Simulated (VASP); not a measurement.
A run of VASP 6.6.1 is set up as follows.

INCAR

```
SYSTEM = Co
PREC     = Accurate       ! precision mode
ENCUT    = 600            ! plane-wave cutoff, eV
EDIFF    = 1E-6           ! SCF threshold, eV
ISMEAR   = -5             ! smearing method
SIGMA    = 0.1            ! smearing width, eV
LREAL    = .False.        ! projectors in reciprocal space
LASPH    = .True.         ! aspherical terms in the spheres
NELM     = 60             ! most SCF steps
ALGO     = Normal         ! electronic algorithm
ISIF     = 3              ! what is computed and relaxed
LWAVE    = .False.        ! write WAVECAR
LCHARG   = .False.        ! write CHGCAR
IBRION   = 2              ! ionic algorithm
NSW      = 60             ! ionic steps
EDIFFG   = -0.01          ! ionic threshold
```

KPOINTS

```
regular mesh
0
Gamma
  8 8 8
  0 0 0
```

File POSCAR:

```
Co
1.0
    0.0000000000      1.7939670000      1.7939670000
    1.7939670000      0.0000000000      1.7939670000
    1.7939670000      1.7939670000      0.0000000000
Co
1
Direct
    0.0000000000      0.0000000000      0.0000000000
```

Potentials or basis: VASP PAW LDA potentials, release 64 (Co).

Run with:

```sh
$ cat potpaw_LDA.64/Co/POTCAR > POTCAR
$ mpirun -np 1 vasp_std > vasp.out
```

(1) Estimate the relaxed volume.

(2) Predict the space group after relaxing (to 0.05 Å).

Answers

(1) 9.57 Å³/atom.

(2) Fm-3m (No. 225).

Caveat: the k points lie up to 0.40 Å⁻¹ apart in the final cell; the volume moved by over 15 % at a fixed basis, so the end points are rough; the volume moved by -17 % from the deposited cell, more than functionals usually miss; the run has no spin polarisation; tetrahedron occupations give inexact forces and stress in metals.

Run time: the LDA cell relaxation behind this took 7.6 s on one MPI rank of AMD EPYC 9R45 (Zen 5). The host was shared with other jobs.
